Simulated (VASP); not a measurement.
# Ir (P6_3/mmc) in VASP: a series of runs, part 2 of 2

VASP 6.6.1. The steps go on from the part before.

### 5 Single point, PBE

This run uses another cell than the first one, of 14.63 Å³/atom.

INCAR reads:

```
SYSTEM = Ir
PREC     = Accurate       ! precision mode
ENCUT    = 500            ! plane-wave cutoff, eV
EDIFF    = 1E-6           ! SCF threshold, eV
ISMEAR   = -1             ! smearing method
SIGMA    = 0.05           ! smearing width, eV
LREAL    = .FALSE.        ! projectors in reciprocal space
LASPH    = .TRUE.         ! aspherical terms in the spheres
NELM     = 120            ! most SCF steps
ALGO     = Normal         ! electronic algorithm
ISIF     = 2              ! what is computed and relaxed
LWAVE    = .FALSE.        ! write WAVECAR
LCHARG   = .FALSE.        ! write CHGCAR
GGA      = PE             ! functional
NBANDS   = 16             ! bands
GGA_COMPAT= .FALSE.
```

KPOINTS reads:

```
Automatic mesh
0
G
  11 11 6
  0 0 0
```

POSCAR reads:

```
Ir
1.0
    2.7793113813      0.0000000000      0.0000000000
   -1.3896556906      2.4069542612      0.0000000000
    0.0000000000      0.0000000000      4.3730442000
Ir
2
Direct
    0.3333333333      0.6666666667      0.2500000000
    0.6666666667      0.3333333333      0.7500000000
```

Potentials or basis: VASP PAW PBE potentials, release 64 (Ir).

Launch:

```bash
> cat potpaw_PBE.64/Ir/POTCAR > POTCAR
> mpirun -np 1 vasp_std > vasp.out
```

OUTCAR:

```text
SYSTEM = Ir
   PREC = Accurate
   ENCUT = 500
   EDIFF = 1E-6
   ISMEAR = -1
   LREAL = .FALSE.
   LASPH = .TRUE.
   NELM = 120
   ISIF = 2
   GGA = PE

 ion  position               nearest neighbor table
   1  0.333  0.667  0.250-   2 2.71   2 2.71   2 2.71   2 2.71   2 2.71   2 2.71
   2  0.667  0.333  0.750-   1 2.71   1 2.71   1 2.71   1 2.71   1 2.71   1 2.71

  LATTYP: Found a hexagonal cell.
 ALAT       =     2.7793113813
 C/A-ratio  =     1.5734272271

  Lattice vectors:

 A1 = (   2.7793113813,   0.0000000000,   0.0000000000)
 A2 = (  -1.3896556906,   2.4069542612,   0.0000000000)
 A3 = (   0.0000000000,   0.0000000000,   4.3730442000)

Analysis of symmetry for initial positions (statically):
=====================================================================
 Subroutine PRICEL returns:
 Original cell was already a primitive cell.

 Routine SETGRP: Setting up the symmetry group for a
 hexagonal supercell.

 Subroutine GETGRP returns: Found 24 space group operations
 (whereof 12 operations were pure point group operations)
 out of a pool of 24 trial point group operations.

The static configuration has the point symmetry D_3d.
 The point group associated with its full space group is D_6h.

Analysis of symmetry for dynamics (positions and initial velocities):
=====================================================================
 Subroutine PRICEL returns:
 Original cell was already a primitive cell.

 Routine SETGRP: Setting up the symmetry group for a
 hexagonal supercell.

 Subroutine GETGRP returns: Found 24 space group operations
 (whereof 12 operations were pure point group operations)
 out of a pool of 24 trial point group operations.

The dynamic configuration has the point symmetry D_3d.
 The point group associated with its full space group is D_6h.

 Subroutine INISYM returns: Found 24 space group operations
 (whereof 12 operations are pure point group operations),
 and found     1 'primitive' translations

[... 114 lines left out ...]
     AMIX_MAG =   1.60;   BMIX_MAG =  1.00
  volume/ion in A,a.u.               =      14.63        98.71
  Fermi-wavevector in a.u.,A,eV,Ry     =   1.392417  2.631287 26.379323  1.938826
  Thomas-Fermi vector in A             =   2.516162
   LORBIT       =      0    0 simple, 1 ext, 2 COOP (PROOUT), +10 PAW based schemes
   GGA     = PE    functional components
   LHFCALC =     F    Hartree Fock is set to
   AEXX    =    0.0000 exact exchange contribution
   IVDW    =     0    specifies the selected vdW correction
   LEPSILON=     F    determine dielectric tensor
   LRPA    =     F    only Hartree local field effects (RPA)
 non-spin polarized calculation
  energy-cutoff  :      500.00
  volume of cell :       29.25
 maximum number of plane-waves:       758
   NGX = 11   NGY = 11   NGZ = 15

 number of electron      17.9999996 magnetization

 Free energy of the ion-electron system (eV)
  ---------------------------------------------------
  ext. energy  EPLUGINS =         0.00000000
  ---------------------------------------------------
  free energy    TOTEN  =       -17.51987297 eV

  energy without entropy =      -17.49330983  energy(sigma->0) =      -17.50659140

 E-fermi :   9.9732     XC(G=0): -13.7892

 val. band max:        9.9402085193   @ k =   0.1818   0.1818   0.3333
 cond. band min:       9.9743105136   @ k =   0.3636  -0.0000   0.0000
 fundamental gap:      0.0341019943
 Fermi energy:         9.9732394042

 k-point     1 :       0.0000    0.0000    0.0000
  band No.  band energies     occupation
      1      -0.9270      2.00000
      2       2.1715      2.00000
      3       6.2776      2.00000
      4       6.2776      2.00000
      5       6.4768      2.00000
      6       6.9721      2.00000
[... 433 lines left out ...]
      3       4.8404      2.00000
      4       5.0291      2.00000
      5       6.0653      2.00000
      6       6.5728      2.00000
[... 8 lines left out ...]
     15      24.7550      0.00000
     16      26.3879      0.00000

 [... further k-points ...]

------------------------ aborting loop because EDIFF is reached ----------------------------------------

  FORCE on cell =-STRESS in cart. coord.  units (eV):
  Direction    XX          YY          ZZ          XY          YZ          ZX
  --------------------------------------------------------------------------------------
  -------------------------------------------------------------------------------------
  Total       -0.6124099     -0.6124099      1.0368825     -0.0000000      0.0000000      0.0000000
  in kB      -33.5400609    -33.5400609     56.7872970     -0.0000000      0.0000000      0.0000000
  external PRESSURE =      -3.4309416 kB  Pullay stress =       0.0000000 kB

 VOLUME and BASIS-vectors are now :
 -----------------------------------------------------------------------------
  energy-cutoff  :      500.00
  volume of cell :       29.25
      direct lattice vectors                 reciprocal lattice vectors
     2.779311381  0.000000000  0.000000000     0.359801355  0.207731409  0.000000000
    -1.389655691  2.406954261  0.000000000     0.000000000  0.415462818  0.000000000
     0.000000000  0.000000000  4.373044200     0.000000000  0.000000000  0.228673655

 POSITION                                       TOTAL-FORCE (eV/Angst)
 -----------------------------------------------------------------------------------
     -0.00000      1.60464      1.09326        -0.000000      0.000000      0.000000
      1.38966      0.80232      3.27978         0.000000     -0.000000      0.000000
 -----------------------------------------------------------------------------------
    total drift:                               -0.000000      0.000000     -0.000000

  FREE ENERGIE OF THE ION-ELECTRON SYSTEM (eV)
  ---------------------------------------------------
  free  energy   TOTEN  =       -17.5198729674 eV

  energy  without entropy=      -17.4933098310  energy(sigma->0) =      -17.50659140
```

OSZICAR:

```text
N       E                     dE             d eps       ncg     rms          rms(c)
DAV:   1     0.136861230052E+03    0.13686E+03   -0.82117E+03  2048   0.109E+03
DAV:   2    -0.150067907467E+02   -0.15187E+03   -0.13708E+03  2048   0.301E+02
DAV:   3    -0.185905314624E+02   -0.35837E+01   -0.35360E+01  2792   0.543E+01
DAV:   4    -0.186295998102E+02   -0.39068E-01   -0.39061E-01  2352   0.487E+00
DAV:   5    -0.186306705741E+02   -0.10708E-02   -0.10707E-02  2824   0.831E-01    0.203E+01
DAV:   6    -0.176981259450E+02    0.93254E+00   -0.11918E+00  2528   0.141E+01    0.832E+00
DAV:   7    -0.175316401071E+02    0.16649E+00   -0.36759E-01  2760   0.740E+00    0.212E+00
DAV:   8    -0.175232813379E+02    0.83588E-02   -0.57835E-03  2336   0.688E-01    0.101E+00
DAV:   9    -0.175198576318E+02    0.34237E-02   -0.40868E-03  2696   0.802E-01    0.185E-02
DAV:  10    -0.175198678301E+02   -0.10198E-04   -0.28053E-05  2888   0.435E-02    0.116E-02
DAV:  11    -0.175198727831E+02   -0.49530E-05   -0.21240E-06  2592   0.118E-02    0.139E-03
DAV:  12    -0.175198729674E+02   -0.18432E-06   -0.86716E-08  1640   0.263E-03
   1 F= -.17519873E+02 E0= -.17506591E+02  d E =-.265631E-01
```

Wall time 32 s (1 thread of Intel Xeon 8259CL, shared host); peak memory 0.15 GiB.

What came out:

```
Free energy            : -17.5199 eV
Pressure               : -0.3 GPa
Band gap on the k mesh : zero (bands 9 and 10 overlap by 3.01 eV)
```

Stress tensor (GPa, compression positive):
```
-3.35  0.00  0.00
 0.00 -3.35  0.00
 0.00  0.00  5.68
```

Caveat: the stress differs along the axes, from -3 to 6 GPa; spin-orbit coupling is left out, which moves the levels of the heavy elements.

### 6 Single point, PBE

This run uses another cell than the first one, of 14.63 Å³/atom.

INCAR reads:

```
SYSTEM = Ir
ALGO     = Normal         ! electronic algorithm
EDIFF    = 1E-6           ! SCF threshold, eV
ENCUT    = 500            ! plane-wave cutoff, eV
GGA      = PE             ! functional
GGA_COMPAT= .FALSE.      
ISIF     = 2              ! what is computed and relaxed
ISMEAR   = -1             ! smearing method
LASPH    = .TRUE.         ! aspherical terms in the spheres
LCHARG   = .FALSE.        ! write CHGCAR
LREAL    = .FALSE.        ! projectors in reciprocal space
LWAVE    = .FALSE.        ! write WAVECAR
NBANDS   = 16             ! bands
NELM     = 120            ! most SCF steps
PREC     = Accurate       ! precision mode
SIGMA    = 0.05           ! smearing width, eV
```

KPOINTS reads:

```
k-points
0
G
  11 11 6
  0 0 0
```

POSCAR reads:

```
Ir
1.0
    2.7242700621      0.0000000000      0.0000000000
   -1.3621350311      2.3592870805      0.0000000000
    0.0000000000      0.0000000000      4.5515358000
Ir
2
Direct
    0.3333333333      0.6666666667      0.2500000000
    0.6666666667      0.3333333333      0.7500000000
```

Potentials or basis: VASP PAW PBE potentials, release 64 (Ir).

Launch:

```bash
> cat potpaw_PBE.64/Ir/POTCAR > POTCAR
> mpirun -np 1 vasp_std > vasp.out
```

OUTCAR:

```text
SYSTEM = Ir
   EDIFF = 1E-6
   ENCUT = 500
   GGA = PE
   ISIF = 2
   ISMEAR = -1
   LASPH = .TRUE.
   LREAL = .FALSE.
   NELM = 120
   PREC = Accurate

 ion  position               nearest neighbor table
   1  0.333  0.667  0.250-   2 2.77   2 2.77   2 2.77   2 2.77   2 2.77   2 2.77
   2  0.667  0.333  0.750-   1 2.77   1 2.77   1 2.77   1 2.77   1 2.77   1 2.77

  LATTYP: Found a hexagonal cell.
 ALAT       =     2.7242700621
 C/A-ratio  =     1.6707359022

  Lattice vectors:

[... 645 lines left out ...]
------------------------ aborting loop because EDIFF is reached ----------------------------------------

  FORCE on cell =-STRESS in cart. coord.  units (eV):
  Direction    XX          YY          ZZ          XY          YZ          ZX
  --------------------------------------------------------------------------------------
  -------------------------------------------------------------------------------------
  Total        0.4922904      0.4922904     -1.3473812     -0.0000000      0.0000000      0.0000000
  in kB       26.9614345     26.9614345    -73.7924879     -0.0000000      0.0000000      0.0000000
  external PRESSURE =      -6.6232063 kB  Pullay stress =       0.0000000 kB

 VOLUME and BASIS-vectors are now :
 -----------------------------------------------------------------------------
  energy-cutoff  :      500.00
  volume of cell :       29.25
      direct lattice vectors                 reciprocal lattice vectors
     2.724270062  0.000000000  0.000000000     0.367070803  0.211928427  0.000000000
    -1.362135031  2.359287081  0.000000000     0.000000000  0.423856854  0.000000000
     0.000000000  0.000000000  4.551535800     0.000000000  0.000000000  0.219706061

 POSITION                                       TOTAL-FORCE (eV/Angst)
 -----------------------------------------------------------------------------------
     -0.00000      1.57286      1.13788        -0.000000      0.000000      0.000000
      1.36214      0.78643      3.41365         0.000000     -0.000000      0.000000
 -----------------------------------------------------------------------------------
    total drift:                               -0.000000      0.000000     -0.000000

  FREE ENERGIE OF THE ION-ELECTRON SYSTEM (eV)
  ---------------------------------------------------
  free  energy   TOTEN  =       -17.5173160373 eV

  energy  without entropy=      -17.4947656585  energy(sigma->0) =      -17.50604085
```

OSZICAR:

```text
N       E                     dE             d eps       ncg     rms          rms(c)
DAV:   1     0.137681336336E+03    0.13768E+03   -0.82496E+03  2048   0.109E+03
DAV:   2    -0.150985241475E+02   -0.15278E+03   -0.13769E+03  2048   0.301E+02
DAV:   3    -0.185918760884E+02   -0.34934E+01   -0.34512E+01  2832   0.539E+01
DAV:   4    -0.186308837249E+02   -0.39008E-01   -0.39001E-01  2304   0.487E+00
DAV:   5    -0.186319714944E+02   -0.10878E-02   -0.10878E-02  2888   0.844E-01    0.201E+01
DAV:   6    -0.176956356318E+02    0.93634E+00   -0.12080E+00  2464   0.142E+01    0.824E+00
DAV:   7    -0.175290667493E+02    0.16657E+00   -0.36906E-01  2720   0.740E+00    0.211E+00
DAV:   8    -0.175216834590E+02    0.73833E-02   -0.53836E-03  2296   0.650E-01    0.118E+00
DAV:   9    -0.175173031106E+02    0.43803E-02   -0.48520E-03  2616   0.869E-01    0.203E-02
DAV:  10    -0.175173109397E+02   -0.78290E-05   -0.28439E-05  2928   0.440E-02    0.101E-02
DAV:  11    -0.175173158674E+02   -0.49277E-05   -0.21774E-06  2552   0.120E-02    0.176E-03
DAV:  12    -0.175173160373E+02   -0.16995E-06   -0.88089E-08  1600   0.286E-03
   1 F= -.17517316E+02 E0= -.17506041E+02  d E =-.225504E-01
```

stdout:

```text
POSCAR found type information on POSCAR Ir
 POSCAR found :  1 types and       2 ions
 scaLAPACK will be used
 LDA part: xc-table for (Slater+PW92), standard interpolation
 POSCAR, INCAR and KPOINTS ok, starting setup
 FFT: planning ... GRIDC
 FFT: planning ... GRID_SOFT
 FFT: planning ... GRID
 WAVECAR not read
 entering main loop
```

It took 38 s on 1 thread of Intel Xeon 8259CL, shared host; peak memory 0.16 GiB.

What came out:

| Property | Result |
| --- | --- |
| Free energy | -17.5173 eV |
| Pressure | -0.7 GPa |
| Band gap on the k mesh | zero (bands 9 and 10 overlap by 3.06 eV) |

Caveat: the stress differs along the axes, from -7 to 3 GPa; spin-orbit coupling is left out, which moves the levels of the heavy elements.

### 7 Summary

| level | cell | k mesh | cutoff (eV) | grid for exact exchange (PRECFOCK) | share of exact exchange | screening parameter | gap on the mesh (eV) | pressure (GPa) |
| --- | --- | --- | --- | --- | --- | --- | --- | --- |
| HSE06 | a = 2.733, b = 2.733, c = 4.432 Å, angles 90.0, 90.0, 120.0°, 2 atoms | 6 × 6 × 4 | 520 | Normal | 0.25 | 0.2079 1/Å | none | -5.9 |
| HSE06 | a = 2.751, b = 2.751, c = 4.462 Å, angles 90.0, 90.0, 120.0°, 2 atoms | 6 × 6 × 4 | 520 | Normal | 0.25 | 0.2079 1/Å | none | -12.8 |
| PBE | a = 2.808, b = 2.808, c = 4.284 Å, angles 90.0, 90.0, 120.0°, 2 atoms | 11 × 11 × 6 | 500 | - | - | - | none | 0.9 |
| PBE | a = 2.779, b = 2.779, c = 4.373 Å, angles 90.0, 90.0, 120.0°, 2 atoms | 11 × 11 × 6 | 500 | - | - | - | none | -0.3 |
| PBE | a = 2.724, b = 2.724, c = 4.552 Å, angles 90.0, 90.0, 120.0°, 2 atoms | 11 × 11 × 6 | 500 | - | - | - | none | -0.7 |

Alike in all rows: task single point; potentials or basis VASP PAW PBE potentials, release 64 (Ir); no spin polarisation; smearing fermi-dirac 0.05 eV.

Caveats: some runs use coarse meshes; spin-orbit coupling is left out, which moves the levels of the heavy elements; the PAW data sets were made with another functional, which shifts forces and pressure a little (at least some runs); the stress differs along the axes, from -5 to 13 GPa (at least some runs); the stress differs along the axes, from -3 to 6 GPa (at least some runs); the stress differs along the axes, from -7 to 3 GPa (at least some runs).

Absolute energies hang on the potentials; compare differences alone.

The gap in the log of VASP goes by the Fermi energy; the results here count the filled bands.